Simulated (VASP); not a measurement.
Wanted: the native input for a VASP 6.6.1 run.

- Task: relaxation of cell and atoms
- Functional: PBEsol
- Potentials or basis: VASP PAW PBE potentials, release 64 (Si, O)
- Cutoff: 600 eV
- k mesh: 6 × 6 × 6
- Occupations: gaussian, width 0.02 eV
- Spin: no spin polarisation
- Dipole correction: no
- Further INCAR settings: ALGO = Normal; EDIFF = 1e-07; IBRION = 2; EDIFFG = -0.005; NSW = 100; ISIF = 3

The structure of SiO2 lies in POSCAR:

```
SiO2
1.0
   -2.4772904627      2.4772904627      3.6556712422
    2.4772904627     -2.4772904627      3.6556712422
    2.4772904627      2.4772904627     -3.6556712422
Si O
2 4
Direct
    0.0000000000      0.0000000000      0.0000000000
    0.7500000000      0.2500000000      0.5000000000
    0.3750000000      0.2217861300      0.3467861300
    0.9717861300      0.6250000000      0.8467861300
    0.7782138700      0.1250000000      0.1532138700
    0.8750000000      0.0282138700      0.6532138700
```

The input as run:

INCAR

```
SYSTEM = SiO2
PREC = Accurate
ENCUT = 600
EDIFF = 1E-7
ISMEAR = 0
SIGMA = 0.02
LREAL = .False.
LASPH = .True.
NELM = 100
ALGO = Normal
ISIF = 3
LWAVE = .False.
LCHARG = .False.
GGA = PS
IBRION = 2
NSW = 100
EDIFFG = -0.005
```

KPOINTS

```
Automatic mesh
0
Gamma
  6 6 6
  0 0 0
```

Potentials or basis: VASP PAW PBE potentials, release 64 (Si, O).

Command:

```bash
$ cat potpaw_PBE.64/Si/POTCAR potpaw_PBE.64/O/POTCAR > POTCAR
$ mpirun -np 1 vasp_std > vasp.out
```

It gave:

| Property | Result |
| --- | --- |
| Relaxed volume | 15.16 Å³/atom |
| Relaxed cell | a = 5.086 Å, b = 5.086 Å, c = 5.086 Å, α = 121.41°, β = 121.41°, γ = 87.57° |
| Space group after relaxing (to 0.1 Å) | I-42d (No. 122) |
| Energy gained by relaxing | 1.8 meV/atom |
| Ionic steps | 4 |
| Pressure after relaxing | 0.0 GPa |
| Band gap on the k mesh | 5.81 eV |

Caveat: the PAW data sets were made with another functional, which shifts forces and pressure a little.

It took 3.6 min on 1 thread of Intel(R) Xeon(R) Platinum 8488C (Sapphire Rapids) (shared host), peak memory 0.26 GiB.
